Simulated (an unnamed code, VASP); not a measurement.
# One calculation of K, two programs

```
CELL_PARAMETERS angstrom
4.44877 0.00000 0.00000
-2.22439 3.85275 0.00000
0.00000 0.00000 7.24397
ATOMIC_POSITIONS crystal
K 0.33333 0.66667 0.25000
K 0.66667 0.33333 0.75000
```

Alike in both runs: task single point; functional LDA; k mesh 9 × 9 × 5; occupations fermi-dirac, width 0.1 eV; no spin polarisation.

|  | VASP | unnamed code |
| --- | --- | --- |
| version | VASP 6.6.1 | unnamed code |
| potentials or method | VASP PAW LDA potentials, release 64 (K_sv), cutoff 520 eV | plane waves (420 eV) with PAW, scalar-relativistic |
| valence electrons in the cell | 18 | 18 |

```csv
,VASP,unnamed code,unnamed code less VASP
pressure (GPa),0.2,0.2,+0.02
"traceless stress, the component that is largest in VASP (GPa)",0.07,0.07,0.000
```

LDA's correlation is that of Perdew and Zunger in VASP and of Perdew and Wang (1992) in the unnamed code.
